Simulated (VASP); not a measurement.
**Te: relaxation of shape and atoms at fixed volume with PBE**

Crystal: Te.

```
Te
1.0
    -2.76389    2.76389    1.36907
     2.76389   -2.76389    1.36907
     2.76389    2.76389   -1.36907
Te
2
Direct
  0.62500 0.87500 0.75000
  0.37500 0.12500 0.25000
```

```yaml
Program: VASP 6.6.1
Task: relaxation of shape and atoms at fixed volume
Functional: PBE
Potentials_or_basis: VASP PAW PBE potentials, release 64 (Te)
Cutoff: 600 eV
k_mesh: 15 × 15 × 15
Occupations: fermi-dirac, width 0.08 eV
Spin: no spin polarisation
Dipole_correction: no
Further_INCAR_settings: ALGO = Normal; EDIFF = 1e-06; IBRION = 2; EDIFFG = -0.005; NSW = 50; ISIF = 4
```

```yaml
Energy_gained_by_relaxing: 39.1 meV/atom
Ionic_steps: 19
Pressure_after_relaxing: 51.2 GPa
Band_gap_on_the_k_mesh: zero (bands 6 and 7 overlap by 5.60 eV)
```

The path:
| step | energy change (eV) | largest force (eV/Å) | pressure (GPa) | volume (Å³) |
| --- | --- | --- | --- | --- |
| 1 | 0.0000 | 0.0000 | 52.61 | 41.83 |
| 2 | -0.0299 | 0.0000 | 51.04 | 41.83 |
| 3 | -0.0778 | 0.0000 | 51.19 | 41.83 |
| 4 | -0.0781 | 0.0000 | 51.23 | 41.83 |
| 5 | -0.0781 | 0.0000 | 51.24 | 41.83 |
| 6 | -0.0781 | 0.0000 | 51.24 | 41.83 |
| 7 | -0.0781 | 0.0000 | 51.24 | 41.83 |
| 8 | -0.0781 | 0.0000 | 51.24 | 41.83 |
| 9 | -0.0781 | 0.0000 | 51.24 | 41.83 |
| 10 | -0.0781 | 0.0000 | 51.24 | 41.83 |
| 11 | -0.0781 | 0.0000 | 51.24 | 41.83 |
| 12 | -0.0781 | 0.0000 | 51.24 | 41.83 |
| 13 | -0.0781 | 0.0000 | 51.24 | 41.83 |
| 14 | -0.0781 | 0.0000 | 51.24 | 41.83 |
| 15 | -0.0781 | 0.0000 | 51.24 | 41.83 |
| 16 | -0.0781 | 0.0000 | 51.24 | 41.83 |
| 17 | -0.0781 | 0.0000 | 51.24 | 41.83 |
| 18 | -0.0781 | 0.0000 | 51.24 | 41.83 |
| 19 | -0.0781 | 0.0000 | 51.23 | 41.83 |

Final structure:
```
Te
1.0
    -2.71699    2.71699    1.41675
     2.71699   -2.71699    1.41675
     2.71699    2.71699   -1.41675
Te
2
Direct
  0.62500 0.87500 0.75000
  0.37500 0.12500 0.25000
```

Levels at points of the mesh, in eV from the Fermi level:
```tsv
k point	band 2	band 3	band 4	band 5	band 6	band 7	band 8	band 9	band 10
(0.00, 0.00, 0.00)	-10.11	-6.89	-6.89	-0.18	2.17	2.17	3.79	4.05	6.58
```

Wall time 15 min on 1 thread of Oxide Virtual Turin-like Processor, on a shared host, peak memory 0.28 GiB.

Caveat: spin-orbit coupling is left out, which moves the levels of the heavy elements.
